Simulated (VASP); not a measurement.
CaSe: single point with PBE

CaSe:

```
Ca Se
1.0
    -3.03422    5.97663    2.91992
     3.04119   -3.00835    5.88688
     2.93225    2.92974    0.01517
Ca Se
4 4
Direct
  0.99028 0.00056 0.00569
  0.99926 0.49128 0.50147
  0.49794 0.74098 0.76524
  0.49824 0.22997 0.26441
  0.26024 0.38663 0.87275
  0.23450 0.85525 0.39880
  0.75846 0.13201 0.59317
  0.74329 0.61808 0.15210
```

```yaml
Program: VASP 6.6.1
Task: single point
Functional: PBE
Potentials_or_basis: VASP PAW PBE potentials, release 64 (Ca_sv, Se)
Cutoff: 520 eV
k_mesh: 2 × 2 × 4
Occupations: gaussian, width 0.1 eV
Spin: no spin polarisation
```

* Pressure: 1.7 GPa
* Largest force: 0.940 eV/Å
* Band gap on the k mesh: 1.92 eV

Forces in eV/Å, atoms in the order of the input:
```
Ca  -0.430  0.253 -0.014
Ca   0.183 -0.014  0.205
Ca   0.041  0.007  0.294
Ca   0.116 -0.561  0.220
Se  -0.108  0.161 -0.920
Se  -0.058 -0.115  0.744
Se   0.497  0.417 -0.618
Se  -0.241 -0.149  0.088
```

Stress tensor (GPa, compression positive):
```
 1.15  0.70 -0.20
 0.70  1.17  0.13
-0.20  0.13  2.65
```

Levels at points of the mesh, in eV from the valence-band top:
| k point | band 29 | band 30 | band 31 | band 32 | band 33 | band 34 | band 35 | band 36 |
| --- | --- | --- | --- | --- | --- | --- | --- | --- |
| (0.00, 0.00, 0.00) | -1.02 | -0.18 | -0.09 | 0.00 | 3.10 | 3.16 | 3.30 | 3.50 |
| (0.50, 0.00, 0.00) | -0.84 | -0.80 | -0.71 | -0.62 | 1.92 | 3.58 | 3.60 | 4.18 |
| (0.00, 0.50, 0.00) | -1.01 | -0.74 | -0.60 | -0.38 | 3.13 | 3.36 | 4.02 | 4.09 |
| (0.50, 0.50, 0.00) | -0.94 | -0.89 | -0.78 | -0.74 | 2.56 | 2.77 | 3.75 | 4.00 |
| (0.00, 0.00, 0.50) | -1.44 | -1.39 | -1.25 | -1.15 | 3.31 | 3.56 | 3.75 | 3.79 |
| (0.50, 0.00, 0.50) | -1.45 | -1.37 | -1.30 | -1.09 | 3.34 | 3.51 | 3.77 | 3.79 |
| (0.00, 0.50, 0.50) | -1.22 | -1.12 | -1.08 | -0.91 | 1.92 | 3.20 | 3.27 | 4.31 |
| (0.50, 0.50, 0.50) | -1.21 | -1.20 | -1.03 | -0.94 | 1.92 | 3.23 | 3.28 | 4.29 |

Wall time 99 s on 1 thread of Intel(R) Xeon(R) 6975P-C (Granite Rapids) (shared host), peak memory 0.32 GiB.

Caveat: the k points lie up to 0.46 Å⁻¹ apart. A k mesh can miss the band edges.
